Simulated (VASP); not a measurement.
# Si (Fd-3m) in VASP: a series of runs

Runs on Si. Level: LDA. Tasks: single point, relaxation of cell and atoms.

Program: VASP 6.6.1. These are calculated values, not measurements. Logs are shortened: lines on timing, memory, paths and dates and some standing lists are left out, and cuts for length are marked.

## 1. The cell of the first run

The structure is cubic, space group Fd-3m (No. 227). Conventional cell: a = 5.440 Å, b = 5.440 Å, c = 5.440 Å, α = 90.00°, β = 90.00°, γ = 90.00°. Si (site symmetry -43m) has 4 Si at 2.36 Å within 3.1 Å.

## 2. Single point, LDA

The input, INCAR:

```
PREC     = Accurate       # precision mode
ENCUT    = 500            # plane-wave cutoff, eV
EDIFF    = 1E-6           # SCF threshold, eV
ISMEAR   = 0              # smearing method
SIGMA    = 0.1            # smearing width, eV
LREAL    = F              # projectors in reciprocal space
LASPH    = T              # aspherical terms in the spheres
NELM     = 120            # most SCF steps
ALGO     = Normal         # electronic algorithm
ISIF     = 2              # what is computed and relaxed
LWAVE    = F              # write WAVECAR
LCHARG   = T              # write CHGCAR
GGA      = CA             # functional
LELF     = T              # ELF
LVHAR    = T            
NBANDS   = 11             # bands
GGA_COMPAT= F
```

The input, KPOINTS:

```
regular mesh
0
Gamma
  6 6 6
```

The input, POSCAR:

```
Si
1.0
    0.0000000000      2.7200000000      2.7200000000
    2.7200000000      0.0000000000      2.7200000000
    2.7200000000      2.7200000000      0.0000000000
Si
2
Direct
    0.0000000000      0.0000000000      0.0000000000
    0.2500000000      0.2500000000      0.2500000000
```

Potentials or basis: VASP PAW LDA potentials, release 64 (Si).

Command:

```bash
$ cat potpaw_LDA.64/Si/POTCAR > POTCAR
$ mpirun -np 1 vasp_std > vasp.out
```

OUTCAR:

```text
PREC = Accurate
   ENCUT = 500
   EDIFF = 1E-6
   ISMEAR = 0
   LREAL = F
   LASPH = T
   NELM = 120
   ISIF = 2
   GGA = CA

 ion  position               nearest neighbor table
   1  0.000  0.000  0.000-   2 2.36   2 2.36   2 2.36   2 2.36
   2  0.250  0.250  0.250-   1 2.36   1 2.36   1 2.36   1 2.36

  LATTYP: Found a face centered cubic cell.
 ALAT       =     5.4400000000

  Lattice vectors:

 A1 = (   0.0000000000,   2.7200000000,   2.7200000000)
 A2 = (   2.7200000000,   0.0000000000,   2.7200000000)
 A3 = (   2.7200000000,   2.7200000000,   0.0000000000)

Analysis of symmetry for initial positions (statically):
=====================================================================
 Subroutine PRICEL returns:
 Original cell was already a primitive cell.

 Routine SETGRP: Setting up the symmetry group for a
 face centered cubic supercell.

 Subroutine GETGRP returns: Found 48 space group operations
 (whereof 24 operations were pure point group operations)
 out of a pool of 48 trial point group operations.

The static configuration has the point symmetry T_d .
 The point group associated with its full space group is O_h .

Analysis of symmetry for dynamics (positions and initial velocities):
=====================================================================
 Subroutine PRICEL returns:
 Original cell was already a primitive cell.

 Routine SETGRP: Setting up the symmetry group for a
 face centered cubic supercell.

 Subroutine GETGRP returns: Found 48 space group operations
 (whereof 24 operations were pure point group operations)
 out of a pool of 48 trial point group operations.

The dynamic configuration has the point symmetry T_d .
 The point group associated with its full space group is O_h .

 Subroutine INISYM returns: Found 48 space group operations
 (whereof 24 operations are pure point group operations),
 and found     1 'primitive' translations

----------------------------------------------------------------------------------------

                                     Primitive cell

  volume of cell :      40.2473

  direct lattice vectors                    reciprocal lattice vectors
     0.000000000  2.720000000  2.720000000    -0.183823529  0.183823529  0.183823529
     2.720000000  0.000000000  2.720000000     0.183823529 -0.183823529  0.183823529
     2.720000000  2.720000000  0.000000000     0.183823529  0.183823529 -0.183823529

  length of vectors
     3.846660890  3.846660890  3.846660890     0.318391693  0.318391693  0.318391693

  position of ions in fractional coordinates (direct lattice)
     0.000000000  0.000000000  0.000000000
     0.250000000  0.250000000  0.250000000

  ion indices of the primitive-cell ions
   primitive index   ion index
                 1           1
                 2           2

----------------------------------------------------------------------------------------

 KPOINTS: regular mesh

Automatic generation of k-mesh.
 Grid dimensions read from file:
 generate k-points for:    6    6    6

 Generating k-lattice:

  Cartesian coordinates                     Fractional coordinates (reciprocal lattice)
    -0.030637255  0.030637255  0.030637255     0.166666667  0.000000000  0.000000000
     0.030637255 -0.030637255  0.030637255     0.000000000  0.166666667  0.000000000
     0.030637255  0.030637255 -0.030637255     0.000000000  0.000000000  0.166666667

  Length of vectors
     0.053065282  0.053065282  0.053065282

  Shift w.r.t. Gamma in fractional coordinates (k-lattice)
     0.000000000  0.000000000  0.000000000

 Subroutine IBZKPT returns following result:
 ===========================================

 Found     16 irreducible k-points:

 Following reciprocal coordinates:
            Coordinates               Weight
  0.000000  0.000000  0.000000      1.000000
  0.166667  0.000000  0.000000      8.000000
  0.333333  0.000000  0.000000      8.000000
  0.500000  0.000000  0.000000      4.000000
  0.166667  0.166667  0.000000      6.000000
  0.333333  0.166667  0.000000     24.000000
[... 8 lines left out ...]
 -0.333333  0.333333  0.166667     24.000000
 -0.333333  0.500000  0.166667     12.000000
   k-points           NKPTS =     16   k-points in BZ     NKDIM =     16   number of bands    NBANDS=     11
   number of dos      NEDOS =    301   number of ions     NIONS =      2
   total plane-waves  NPLWV =  21952
   dimension x,y,z NGX =    28 NGY =   28 NGZ =   28
   dimension x,y,z NGXF=    56 NGYF=   56 NGZF=   56
   ions per type =               2
   NGX,Y,Z   is equivalent  to a cutoff of  12.10, 12.10, 12.10 a.u.
   NGXF,Y,Z  is equivalent  to a cutoff of  24.20, 24.20, 24.20 a.u.
 SYSTEM =  unknown system
   PREC   = accura    normal or accurate (medium, high low for compatibility)
   ISTART =      0    job   : 0-new  1-cont  2-samecut
   ICHARG =      2    charge: 1-file 2-atom 10-const
   ISPIN  =      1    spin polarized calculation?
   LNONCOLLINEAR =      F non collinear calculations
   LSORBIT =      F    spin-orbit coupling
   LASPH  =      T    aspherical Exc in radial PAW
   ENCUT  =  500.0 eV  36.75 Ry    6.06 a.u.   7.01  7.01  7.01*2*pi/ulx,y,z
   NELM   =    120;   NELMIN=  2; NELMDL= -5     # of ELM steps
   EDIFF  = 0.1E-05   stopping-criterion for ELM
   LREAL  =      F    real-space projection
   EDIFFG = 0.1E-04   stopping-criterion for IOM
   NSW    =      0    number of steps for IOM
   IBRION =     -1    ionic relax: 0-MD 1-quasi-New 2-CG
   NFREE  =      0    steps in history (QN), initial steepest desc. (CG)
   ISIF   =      2    stress and relaxation
   ISYM   =      2    0-nonsym 1-usesym 2-fastsym
   POTIM  = 0.5000    time-step for ionic-motion
   TEBEG  =    0.0;   TEEND  =   0.0 temperature during run
   PSTRESS=    0.0 pullay stress
   NELECT =       8.0000    total number of electrons
   NUPDOWN=      -1.0000    fix difference up-down
   EMIN   =  10.00;   EMAX   =-10.00  energy-range for DOS
   EFERMI =   0.00;   METHOD = LEGACY
   ISMEAR =     0;   SIGMA  =   0.10  broadening in eV -4-tet -1-fermi 0-gaus
   EFERMI_NEDOS =   21; number of points for ismear=-14 and -15
   IALGO  =     38    algorithm
   IMIX   =      4    mixing-type and parameters
     AMIX     =   0.40;   BMIX     =  1.00
     AMIX_MAG =   1.60;   BMIX_MAG =  1.00
  volume/ion in A,a.u.               =      20.12       135.80
  Fermi-wavevector in a.u.,A,eV,Ry     =   0.955416  1.805475 12.419671  0.912820
  Thomas-Fermi vector in A             =   2.084252
   LORBIT       =      0    0 simple, 1 ext, 2 COOP (PROOUT), +10 PAW based schemes
   GGA     = CA    functional components
   LHFCALC =     F    Hartree Fock is set to
   AEXX    =    0.0000 exact exchange contribution
   IVDW    =     0    specifies the selected vdW correction
   LEPSILON=     F    determine dielectric tensor
   LRPA    =     F    only Hartree local field effects (RPA)
 non-spin polarized calculation
 Gauss-broadening in eV      SIGMA  =   0.10
  energy-cutoff  :      500.00
  volume of cell :       40.25
 maximum number of plane-waves:      1034
   NGX = 13   NGY = 13   NGZ = 13

 number of electron       8.0000001 magnetization

 Free energy of the ion-electron system (eV)
  ---------------------------------------------------
  ext. energy  EPLUGINS =         0.00000000
  ---------------------------------------------------
  free energy    TOTEN  =       -11.88917914 eV

  energy without entropy =      -11.88917890  energy(sigma->0) =      -11.88917902

 E-fermi :   6.0231     XC(G=0):  -9.5836

 val. band max:        5.7261755351   @ k =   0.0000   0.0000   0.0000
 cond. band min:       6.3338210406   @ k =   0.5000   0.5000   0.0000
 fundamental gap:      0.6076455055
 Fermi energy:         6.0231497107

 k-point     1 :       0.0000    0.0000    0.0000
  band No.  band energies     occupation
      1      -6.1985      2.00000
      2       5.7262      1.99997
      3       5.7262      1.99997
      4       5.7262      1.99997
      5       8.2440      0.00000
      6       8.2440      0.00000
      7       8.2440      0.00000
      8       8.8763      0.00000
      9      13.3752      0.00000
     10      13.4466      0.00000
     11      13.4466      0.00000

 k-point     2 :       0.1667    0.0000    0.0000
  band No.  band energies     occupation
      1      -5.8387      2.00000
      2       3.3328      2.00000
      3       5.2771      2.00000
      4       5.2771      2.00000
      5       7.9674      0.00000
      6       8.8877      0.00000
      7       8.8877      0.00000
      8      10.9998      0.00000
      9      12.7828      0.00000
     10      12.7828      0.00000
     11      14.5382      0.00000

 k-point     3 :       0.3333    0.0000    0.0000
  band No.  band energies     occupation
      1      -4.8264      2.00000
      2       0.3887      2.00000
      3       4.7310      2.00000
      4       4.7310      2.00000
      5       7.3621      0.00000
      6       9.1817      0.00000
      7       9.1817      0.00000
      8      13.3793      0.00000
      9      13.6590      0.00000
     10      13.6590      0.00000
     11      14.5991      0.00000

 k-point     4 :       0.5000    0.0000    0.0000
  band No.  band energies     occupation
      1      -3.8721      2.00000
      2      -1.2433      2.00000
      3       4.5347      2.00000
      4       4.5347      2.00000
      5       7.1339      0.00000
      6       9.0151      0.00000
      7       9.0151      0.00000
      8      13.2258      0.00000
      9      16.2273      0.00000
     10      16.2273      0.00000
     11      16.8183      0.00000
[... 127 lines left out ...]
 k-point    14 :       0.5000    0.3333    0.1667
  band No.  band energies     occupation
      1      -3.9176      2.00000
      2       0.0874      2.00000
      3       2.1480      2.00000
      4       3.4303      2.00000
      5       8.4956      0.00000
      6       9.3438      0.00000
      7       9.8686      0.00000
      8      12.6948      0.00000
      9      14.6270      0.00000
     10      15.4863      0.00000
     11      18.5617      0.00000

 k-point    15 :      -0.3333    0.3333    0.1667
  band No.  band energies     occupation
      1      -2.9348      2.00000
      2      -1.1072      2.00000
      3       1.7064      2.00000
      4       2.9621      2.00000
      5       8.9930      0.00000
      6       9.1909      0.00000
      7      11.7227      0.00000
      8      12.1355      0.00000
      9      13.1804      0.00000
     10      16.7068      0.00000
     11      17.5329      0.00000

 k-point    16 :      -0.3333    0.5000    0.1667
  band No.  band energies     occupation
      1      -1.9517      2.00000
      2      -1.9517      2.00000
      3       2.0752      2.00000
      4       2.0752      2.00000
      5       8.3831      0.00000
      6       8.3831      0.00000
      7      12.3820      0.00000
      8      12.3820      0.00000
      9      16.1695      0.00000
     10      16.1695      0.00000
     11      18.5385      0.00000

------------------------ aborting loop because EDIFF is reached ----------------------------------------

  FORCE on cell =-STRESS in cart. coord.  units (eV):
  Direction    XX          YY          ZZ          XY          YZ          ZX
  --------------------------------------------------------------------------------------
  -------------------------------------------------------------------------------------
  Total       -0.4626944     -0.4626944     -0.4626944      0.0000000      0.0000000      0.0000000
  in kB      -18.4190887    -18.4190887    -18.4190887      0.0000000      0.0000000      0.0000000
  external PRESSURE =     -18.4190887 kB  Pullay stress =       0.0000000 kB

 VOLUME and BASIS-vectors are now :
 -----------------------------------------------------------------------------
  energy-cutoff  :      500.00
  volume of cell :       40.25
      direct lattice vectors                 reciprocal lattice vectors
     0.000000000  2.720000000  2.720000000    -0.183823529  0.183823529  0.183823529
     2.720000000  0.000000000  2.720000000     0.183823529 -0.183823529  0.183823529
     2.720000000  2.720000000  0.000000000     0.183823529  0.183823529 -0.183823529

 POSITION                                       TOTAL-FORCE (eV/Angst)
 -----------------------------------------------------------------------------------
      0.00000      0.00000      0.00000         0.000000      0.000000      0.000000
      1.36000      1.36000      1.36000        -0.000000     -0.000000     -0.000000
 -----------------------------------------------------------------------------------
    total drift:                                0.000000      0.000000     -0.000000

  FREE ENERGIE OF THE ION-ELECTRON SYSTEM (eV)
  ---------------------------------------------------
  free  energy   TOTEN  =       -11.8891791361 eV

  energy  without entropy=      -11.8891788981  energy(sigma->0) =      -11.88917902
```

Wall time 8.8 s (1 thread of Intel Xeon 8481C, shared host); peak memory 0.13 GiB.

What came out:

| Quantity | Value |
| --- | --- |
| Free energy | -11.8892 eV |
| Pressure | -1.8 GPa |
| Band gap on the k mesh | 0.61 eV (least direct gap 2.52 eV) |

A k mesh can miss the band edges.

## 3. Single point, LDA

This run uses another cell than the first one, of 19.70 Å³/atom.

The input, INCAR:

```
SYSTEM = Si
ALGO = Normal ; EDIFF = 1E-6
ENCUT = 500 ; GGA_COMPAT = .FALSE.
ISIF = 2 ; ISMEAR = 0
LASPH = .TRUE. ; LCHARG = .FALSE.
LREAL = .FALSE. ; LWAVE = .FALSE.
NBANDS = 11 ; NELM = 120
PREC = Accurate ; SIGMA = 0.02
```

The input, KPOINTS:

```
k-points
0
G
  10 10 10
  0 0 0
```

The input, POSCAR:

```
Si
1.0
    0.0000000000      2.7007329252      2.7007329252
    2.7007329252      0.0000000000      2.7007329252
    2.7007329252      2.7007329252      0.0000000000
Si
2
Direct
    0.0000000000      0.0000000000      0.0000000000
    0.2500000000      0.2500000000      0.2500000000
```

Potentials or basis: VASP PAW LDA potentials, release 64 (Si).

Command:

```bash
$ cat potpaw_LDA.64/Si/POTCAR > POTCAR
$ mpirun -np 1 vasp_std > vasp.out
```

Run time: 11 s. Hardware: 1 thread of Intel Xeon (Emerald Rapids), shared host; peak memory 0.14 GiB.

Results (log left out):

* Free energy: -11.9190 eV
* Pressure: 0.1 GPa
* Band gap on the k mesh: 0.45 eV (least direct gap 2.53 eV)

Levels at points of the mesh, in eV from the valence-band top:
```
           k point  band 1  band 2  band 3  band 4  band 5  band 6  band 7  band 8  band 9
(0.00, 0.00, 0.00)  -12.07    0.00    0.00    0.00    2.53    2.53    2.53    3.40    7.74
(0.50, 0.00, 0.00)   -9.69   -7.07   -1.21   -1.21    1.49    3.29    3.29    7.54   10.56
(0.50, 0.50, 0.00)   -7.87   -7.87   -2.90   -2.90    0.57    0.57   10.12   10.12   10.97
```

A k mesh can miss the band edges.

## 4. Single point, LDA

This run uses another cell than the first one, of 19.70 Å³/atom.

The input, INCAR:

```
ALGO = Normal
EDIFF = 1E-6
ENCUT = 500
GGA_COMPAT = F
ISIF = 2
ISMEAR = 0
LASPH = T
LCHARG = F
LREAL = F
LWAVE = F
NBANDS = 11
NELM = 120
PREC = Accurate
SIGMA = 0.02
```

The input, KPOINTS:

```
k-points
0
Gamma
  12 12 12
```

POSCAR is that of step 3.

Command:

```bash
$ cat potpaw_LDA.64/Si/POTCAR > POTCAR
$ mpirun -np 1 vasp_std > vasp.out
```

Wall time 12 s (1 thread of Intel Xeon 8481C, shared host); peak memory 0.15 GiB.

The run converged. Its results:

- Free energy: -11.9197 eV
- Pressure: 0.1 GPa
- Band gap on the k mesh: 0.44 eV (least direct gap 2.53 eV)

Levels at points of the mesh, in eV from the valence-band top:
| k point | band 1 | band 2 | band 3 | band 4 | band 5 | band 6 | band 7 | band 8 | band 9 |
| --- | --- | --- | --- | --- | --- | --- | --- | --- | --- |
| (0.00, 0.00, 0.00) | -12.07 | 0.00 | 0.00 | 0.00 | 2.53 | 2.53 | 2.53 | 3.40 | 7.74 |
| (0.50, 0.00, 0.00) | -9.69 | -7.07 | -1.21 | -1.21 | 1.49 | 3.29 | 3.29 | 7.54 | 10.56 |
| (0.50, 0.50, 0.00) | -7.87 | -7.87 | -2.90 | -2.90 | 0.57 | 0.57 | 10.12 | 10.12 | 10.97 |

A k mesh can miss the band edges.

[end of part 1 of 2]
